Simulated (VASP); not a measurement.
# MoSe (P6_3/mmc) in VASP: single point with PBE+U

Aim: the single point of MoSe with PBE+U.

Everything below comes from runs of VASP 6.6.1. Logs are shortened: lines on timing, memory, paths and dates and some standing lists are left out, and cuts for length are marked.

## Step 1: The cell of the first run

Symmetry: P6_3/mmc, No. 194, hexagonal system. Conventional cell: a = 4.021 Å, b = 4.021 Å, c = 6.816 Å, α = 90.00°, β = 90.00°, γ = 120.00°. Mo (site symmetry -3m) has 6 Se at 2.88 Å and 2 Mo at 3.41 Å within 3.8 Å. Within 3.8 Å of Se (site symmetry -6m2) lie 6 Mo at 2.88 Å.

## Step 2: Single point, PBE+U, collinear spin

Contents of INCAR:

```
PREC     = Accurate       # precision mode
ENCUT    = 520            # plane-wave cutoff, eV
EDIFF    = 1E-6           # SCF threshold, eV
ISMEAR   = 0              # smearing method
SIGMA    = 0.1            # smearing width, eV
LREAL    = False          # projectors in reciprocal space
LASPH    = True           # aspherical terms in the spheres
NELM     = 150            # most SCF steps
ALGO     = Normal         # electronic algorithm
ISIF     = 2              # what is computed and relaxed
LWAVE    = False          # write WAVECAR
LCHARG   = False          # write CHGCAR
ISPIN    = 2              # spin polarisation
MAGMOM   = 3.74 3.74 -0.25 -0.25 # initial moments
LORBIT   = 11             # projections on sites
LMAXMIX  = 4              # l up to which the mixer works
LDAU     = True           # DFT+U
LDAUTYPE = 2            
LDAUL    = 2 -1           # shell
LDAUU    = 4.38 0         # U, eV
LDAUJ    = 0 0          
LDAUPRINT= 1            
GGA      = PE             # functional
NBANDS   = 32             # bands
```

Contents of KPOINTS:

```
Automatic mesh
0
Gamma
  12 12 6
```

Contents of POSCAR:

```
MoSe
1.0
    4.0210081880      0.0000000000      0.0000000000
   -2.0105040940      3.4822952396      0.0000000000
    0.0000000000      0.0000000000      6.8157726664
Mo Se
2 2
Direct
    0.0000000000      0.0000000000      0.0000000000
    0.0000000000      0.0000000000      0.5000000000
    0.3333333333      0.6666666667      0.2500000000
    0.6666666667      0.3333333333      0.7500000000
```

Potentials or basis: VASP PAW PBE potentials, release 64 (Mo_sv, Se).

On the command line:

```sh
> cat potpaw_PBE.64/Mo_sv/POTCAR potpaw_PBE.64/Se/POTCAR > POTCAR
> mpirun -np 1 vasp_std > vasp.out
```

OUTCAR:

```text
PREC = Accurate
   ENCUT = 520
   EDIFF = 1E-6
   ISMEAR = 0
   LREAL = False
   LASPH = True
   NELM = 150
   ISIF = 2
   ISPIN = 2
   LORBIT = 11
   GGA = PE

 ion  position               nearest neighbor table
   1  0.000  0.000  0.000-   3 2.88   4 2.88   3 2.88   4 2.88   4 2.88   3 2.88   2 3.41   2 3.41

   2  0.000  0.000  0.500-   3 2.88   4 2.88   3 2.88   4 2.88   4 2.88   3 2.88   1 3.41   1 3.41

   3  0.333  0.667  0.250-   1 2.88   2 2.88   1 2.88   2 2.88   1 2.88   2 2.88
   4  0.667  0.333  0.750-   1 2.88   2 2.88   1 2.88   2 2.88   1 2.88   2 2.88

  LATTYP: Found a hexagonal cell.
 ALAT       =     4.0210081880
 C/A-ratio  =     1.6950407330

  Lattice vectors:

 A1 = (   4.0210081880,   0.0000000000,   0.0000000000)
 A2 = (  -2.0105040940,   3.4822952396,   0.0000000000)
 A3 = (   0.0000000000,   0.0000000000,   6.8157726664)

Analysis of symmetry for initial positions (statically):
=====================================================================
 Subroutine PRICEL returns:
 Original cell was already a primitive cell.

 Routine SETGRP: Setting up the symmetry group for a
 hexagonal supercell.

 Subroutine GETGRP returns: Found 24 space group operations
 (whereof 12 operations were pure point group operations)
 out of a pool of 24 trial point group operations.

The static configuration has the point symmetry D_3d.
 The point group associated with its full space group is D_6h.

Analysis of symmetry for dynamics (positions and initial velocities):
=====================================================================
 Subroutine PRICEL returns:
 Original cell was already a primitive cell.

 Routine SETGRP: Setting up the symmetry group for a
 hexagonal supercell.

 Subroutine GETGRP returns: Found 24 space group operations
 (whereof 12 operations were pure point group operations)
 out of a pool of 24 trial point group operations.

The dynamic configuration has the point symmetry D_3d.
 The point group associated with its full space group is D_6h.

Analysis of structural, dynamic, and magnetic symmetry:
=====================================================================
 Subroutine PRICEL returns:
 Original cell was already a primitive cell.

 Routine SETGRP: Setting up the symmetry group for a
 hexagonal supercell.

 Subroutine GETGRP returns: Found 24 space group operations
 (whereof 12 operations were pure point group operations)
 out of a pool of 24 trial point group operations.

The overall configuration has the point symmetry D_3d.
 The point group associated with its full space group is D_6h.

 Subroutine INISYM returns: Found 24 space group operations
 (whereof 12 operations are pure point group operations),
 and found     1 'primitive' translations

----------------------------------------------------------------------------------------

                                     Primitive cell

  volume of cell :      95.4368

  direct lattice vectors                    reciprocal lattice vectors
     4.021008188  0.000000000  0.000000000     0.248693848  0.143583460  0.000000000
[... 146 lines left out ...]

  0.0322 -0.0000 -0.0000 -0.0291 -0.0000
 -0.0000  0.0563  0.0000  0.0000 -0.0291
 -0.0000  0.0000  0.0172 -0.0000 -0.0000
 -0.0291  0.0000 -0.0000  0.0563  0.0000
 -0.0000 -0.0291 -0.0000  0.0000  0.0322

 occupancies and eigenvectors

  o =  0.0128  v =  0.0000  0.0000  0.0000  0.0000  0.0000 -0.0001 -0.5558 -0.0000 -0.0001 -0.8313      0.0000  0.0000  0.0000  0.0000  0.0000  0.0000  0.0000  0.0000  0.0000  0.0000
  o =  0.0128  v =  0.0000  0.0000  0.0000  0.0000  0.0000  0.8313 -0.0001 -0.0000  0.5558 -0.0001      0.0000  0.0000  0.0000  0.0000  0.0000  0.0000  0.0000  0.0000  0.0000  0.0000
  o =  0.0172  v =  0.0000  0.0000  0.0000  0.0000  0.0000  0.0000  0.0000 -1.0000  0.0000  0.0000      0.0000  0.0000  0.0000  0.0000  0.0000  0.0000  0.0000  0.0000  0.0000  0.0000
  o =  0.0757  v =  0.0000  0.0000  0.0000  0.0000  0.0000  0.0000 -0.8313 -0.0000 -0.0000  0.5558      0.0000  0.0000  0.0000  0.0000  0.0000  0.0000  0.0000  0.0000  0.0000  0.0000
  o =  0.0757  v =  0.0000  0.0000  0.0000  0.0000  0.0000  0.5558  0.0000  0.0000 -0.8313 -0.0000      0.0000  0.0000  0.0000  0.0000  0.0000  0.0000  0.0000  0.0000  0.0000  0.0000
  o =  0.6211  v =  0.0000  0.8441 -0.0000 -0.0000 -0.5362  0.0000  0.0000  0.0000  0.0000  0.0000      0.0000  0.0000  0.0000  0.0000  0.0000  0.0000  0.0000  0.0000  0.0000  0.0000
  o =  0.6211  v =  0.5362  0.0000 -0.0000 -0.8441 -0.0000  0.0000  0.0000  0.0000  0.0000  0.0000      0.0000  0.0000  0.0000  0.0000  0.0000  0.0000  0.0000  0.0000  0.0000  0.0000
  o =  0.8386  v =  0.0000  0.5362  0.0000 -0.0000  0.8441  0.0000  0.0000  0.0000  0.0000  0.0000      0.0000  0.0000  0.0000  0.0000  0.0000  0.0000  0.0000  0.0000  0.0000  0.0000
  o =  0.8386  v = -0.8441  0.0000 -0.0000 -0.5362 -0.0000  0.0000  0.0000  0.0000  0.0000  0.0000      0.0000  0.0000  0.0000  0.0000  0.0000  0.0000  0.0000  0.0000  0.0000  0.0000
  o =  0.8454  v =  0.0000 -0.0000  1.0000 -0.0000 -0.0000  0.0000  0.0000  0.0000  0.0000  0.0000      0.0000  0.0000  0.0000  0.0000  0.0000  0.0000  0.0000  0.0000  0.0000  0.0000

atom =   2  type =  1  l = 2

 onsite density matrix

spin component  1

  0.7761  0.0000  0.0000 -0.0984  0.0000
  0.0000  0.6836  0.0000 -0.0000 -0.0984
  0.0000  0.0000  0.8454  0.0000 -0.0000
 -0.0984 -0.0000  0.0000  0.6836  0.0000
  0.0000 -0.0984 -0.0000  0.0000  0.7761

spin component  2

  0.0322  0.0000 -0.0000  0.0291 -0.0000
  0.0000  0.0563 -0.0000 -0.0000  0.0291
 -0.0000 -0.0000  0.0172  0.0000 -0.0000
  0.0291 -0.0000  0.0000  0.0563 -0.0000
 -0.0000  0.0291 -0.0000 -0.0000  0.0322

 occupancies and eigenvectors

  o =  0.0128  v =  0.0000  0.0000  0.0000  0.0000  0.0000 -0.0002  0.5558 -0.0000  0.0001 -0.8313      0.0000  0.0000  0.0000  0.0000  0.0000  0.0000  0.0000  0.0000  0.0000  0.0000
  o =  0.0128  v =  0.0000  0.0000  0.0000  0.0000  0.0000  0.8313  0.0001 -0.0000 -0.5558 -0.0002      0.0000  0.0000  0.0000  0.0000  0.0000  0.0000  0.0000  0.0000  0.0000  0.0000
  o =  0.0172  v =  0.0000  0.0000  0.0000  0.0000  0.0000  0.0000 -0.0000 -1.0000 -0.0000  0.0000      0.0000  0.0000  0.0000  0.0000  0.0000  0.0000  0.0000  0.0000  0.0000  0.0000
  o =  0.0757  v =  0.0000  0.0000  0.0000  0.0000  0.0000  0.0000  0.8313 -0.0000  0.0000  0.5558      0.0000  0.0000  0.0000  0.0000  0.0000  0.0000  0.0000  0.0000  0.0000  0.0000
  o =  0.0757  v =  0.0000  0.0000  0.0000  0.0000  0.0000  0.5558 -0.0000  0.0000  0.8313 -0.0000      0.0000  0.0000  0.0000  0.0000  0.0000  0.0000  0.0000  0.0000  0.0000  0.0000
  o =  0.6211  v =  0.0000 -0.8441 -0.0000 -0.0000 -0.5362  0.0000  0.0000  0.0000  0.0000  0.0000      0.0000  0.0000  0.0000  0.0000  0.0000  0.0000  0.0000  0.0000  0.0000  0.0000
  o =  0.6211  v = -0.5362  0.0000  0.0000 -0.8441  0.0000  0.0000  0.0000  0.0000  0.0000  0.0000      0.0000  0.0000  0.0000  0.0000  0.0000  0.0000  0.0000  0.0000  0.0000  0.0000
  o =  0.8386  v =  0.0000  0.5362 -0.0000 -0.0000 -0.8441  0.0000  0.0000  0.0000  0.0000  0.0000      0.0000  0.0000  0.0000  0.0000  0.0000  0.0000  0.0000  0.0000  0.0000  0.0000
  o =  0.8386  v = -0.8441  0.0000 -0.0000  0.5362 -0.0000  0.0000  0.0000  0.0000  0.0000  0.0000      0.0000  0.0000  0.0000  0.0000  0.0000  0.0000  0.0000  0.0000  0.0000  0.0000
  o =  0.8454  v =  0.0000 -0.0000 -1.0000 -0.0000  0.0000  0.0000  0.0000  0.0000  0.0000  0.0000      0.0000  0.0000  0.0000  0.0000  0.0000  0.0000  0.0000  0.0000  0.0000  0.0000

 number of electron      40.0000001 magnetization       7.9992170

 Free energy of the ion-electron system (eV)
  ---------------------------------------------------
  ext. energy  EPLUGINS =         0.00000000
  ---------------------------------------------------
  free energy    TOTEN  =       -20.66969024 eV

  energy without entropy =      -20.66464785  energy(sigma->0) =      -20.66716905

 E-fermi :   6.4179     XC(G=0): -10.0962

 val. band max:        6.4152367762   @ k =   0.2500   0.0833   0.3333
 cond. band min:       6.4538769951   @ k =   0.0833  -0.0000   0.5000
 fundamental gap:      0.0386402188
 Fermi energy:         6.4178900965

 spin component 1

 k-point     1 :       0.0000    0.0000    0.0000
  band No.  band energies     occupation
      1     -55.6714      1.00000
      2     -55.6643      1.00000
      3     -29.9810      1.00000
      4     -29.8890      1.00000
      5     -29.8890      1.00000
      6     -29.8782      1.00000
[... 1673 lines left out ...]
     31      13.9564      0.00000
     32      14.3541      0.00000

 [... further k-points ...]

------------------------ aborting loop because EDIFF is reached ----------------------------------------

  FORCE on cell =-STRESS in cart. coord.  units (eV):
  Direction    XX          YY          ZZ          XY          YZ          ZX
  --------------------------------------------------------------------------------------
  -------------------------------------------------------------------------------------
  Total       -0.7994618     -0.7994618     -0.6973353     -0.0000000      0.0000000      0.0000000
  in kB      -13.4212411    -13.4212411    -11.7067564     -0.0000000      0.0000000      0.0000000
  external PRESSURE =     -12.8497462 kB  Pullay stress =       0.0000000 kB

 VOLUME and BASIS-vectors are now :
 -----------------------------------------------------------------------------
  energy-cutoff  :      520.00
  volume of cell :       95.44
      direct lattice vectors                 reciprocal lattice vectors
     4.021008188  0.000000000  0.000000000     0.248693848  0.143583460  0.000000000
    -2.010504094  3.482295240  0.000000000     0.000000000  0.287166920  0.000000000
     0.000000000  0.000000000  6.815772666     0.000000000  0.000000000  0.146718509

 POSITION                                       TOTAL-FORCE (eV/Angst)
 -----------------------------------------------------------------------------------
      0.00000      0.00000      0.00000        -0.000000      0.000000     -0.000000
      0.00000      0.00000      3.40789        -0.000000      0.000000     -0.000000
     -0.00000      2.32153      1.70394         0.000000     -0.000000      0.000000
      2.01050      1.16077      5.11183        -0.000000      0.000000      0.000000
 -----------------------------------------------------------------------------------
    total drift:                                0.000000      0.000000      0.000000

  FREE ENERGIE OF THE ION-ELECTRON SYSTEM (eV)
  ---------------------------------------------------
  free  energy   TOTEN  =       -20.6696902441 eV

  energy  without entropy=      -20.6646478520  energy(sigma->0) =      -20.66716905

 total charge

# of ion       s       p       d       tot
------------------------------------------
    1        2.183   6.049   3.923  12.155
    2        2.183   6.049   3.923  12.155
    3        1.459   2.343   0.031   3.832
    4        1.459   2.343   0.031   3.832
--------------------------------------------------
tot          7.283  16.784   7.907  31.975

 magnetization (x)

# of ion       s       p       d       tot
------------------------------------------
    1        0.057   0.031   3.543   3.631
    2        0.057   0.031   3.543   3.631
    3        0.021  -0.176   0.024  -0.130
    4        0.021  -0.176   0.024  -0.130
--------------------------------------------------
tot          0.157  -0.288   7.134   7.002
```

Wall time 8.3 min (1 thread of Intel Xeon 8481C, shared host); peak memory 0.47 GiB.

What came out:

```
Free energy                                           : -20.6697 eV
Pressure                                              : -1.3 GPa
Band gap on the k mesh                                : zero (filled and empty bands overlap)
Net moment                                            : 8.00 μB per cell
Site moments                                          : Mo +3.63; Se -0.13 μB
Valence electrons inside the program's atomic spheres : Mo 12.15; Se 3.83
```

Levels at points of the mesh, in eV from the Fermi level:
Spin up:
| k point | band 22 | band 23 | band 24 | band 25 | band 26 | band 27 |
| --- | --- | --- | --- | --- | --- | --- |
| (0.00, 0.00, 0.00) | -1.72 | -1.72 | -1.18 | 0.11 | 1.68 | 1.68 |
| (0.50, 0.00, 0.00) | -1.87 | -1.71 | -0.83 | 0.92 | 1.77 | 2.53 |
| (0.00, 0.00, 0.50) | -2.71 | 0.38 | 0.38 | 0.38 | 0.38 | 2.60 |
| (0.50, 0.00, 0.50) | -2.12 | -0.01 | -0.01 | 0.39 | 0.39 | 1.90 |
Spin down:
| k point | band 14 | band 15 | band 16 | band 17 | band 18 | band 19 |
| --- | --- | --- | --- | --- | --- | --- |
| (0.00, 0.00, 0.00) | -2.33 | -2.13 | -2.13 | 0.42 | 1.40 | 1.64 |
| (0.50, 0.00, 0.00) | -3.94 | -3.53 | -3.14 | 0.10 | 1.74 | 2.66 |
| (0.00, 0.00, 0.50) | -2.88 | -2.88 | -2.88 | 1.58 | 1.58 | 2.28 |
| (0.50, 0.00, 0.50) | -3.58 | -3.34 | -3.34 | 1.07 | 1.07 | 2.75 |

Eigenvalues of the final occupation matrices:
```
    site  spin  trace               eigenvalues
site 1 d     1   3.76  0.62 0.62 0.84 0.84 0.85
site 1 d     2   0.19  0.01 0.01 0.02 0.08 0.08
site 2 d     1   3.76  0.62 0.62 0.84 0.84 0.85
site 2 d     2   0.19  0.01 0.01 0.02 0.08 0.08
```

The gap in the log of VASP goes by the Fermi energy; the results here count the filled bands.